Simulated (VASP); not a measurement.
Input of a VASP 6.6.1 run:

INCAR

```
ALGO = Normal ; EDIFF = 1E-7
ENCUT = 520 ; GGA = RP
ISIF = 2 ; ISMEAR = -1
LASPH = True ; LCHARG = False
LREAL = False ; LWAVE = False
NBANDS = 30 ; NELM = 60
PREC = Accurate ; SIGMA = 0.1
```

Contents of KPOINTS:

```
k-points
0
Gamma
  14 14 4
```

Contents of POSCAR:

```
Sc
1.0
    3.3384166590      0.0000000000      0.0000000000
   -1.6692083295      2.8911536351      0.0000000000
    0.0000000000      0.0000000000     10.6678031627
Sc
4
Direct
    1.0000000000      1.0000000000      0.0000000000
    1.0000000000      1.0000000000      0.5000000000
    0.3333333333      0.6666666667      0.2500000000
    0.6666666667      0.3333333333      0.7500000000
```

Potentials or basis: VASP PAW PBE potentials, release 64 (Sc_sv).

The run is started by

```sh
$ cat potpaw_PBE.64/Sc_sv/POTCAR > POTCAR
$ mpirun -np 1 vasp_std > vasp.out
```

Task: Estimate the band gap on the k mesh.

Result: Zero (bands 22 and 23 overlap by 1.09 eV).

Task: What does it give for the pressure?

Result: 0.0 GPa.

Caveat: the PAW data sets were made with another functional, which shifts forces and pressure a little.

Time and hardware: the RPBE single point behind this (4 atoms in its input) took 2.5 min on one MPI rank of Intel Xeon 6975P-C (Granite Rapids). The host was shared with other jobs.
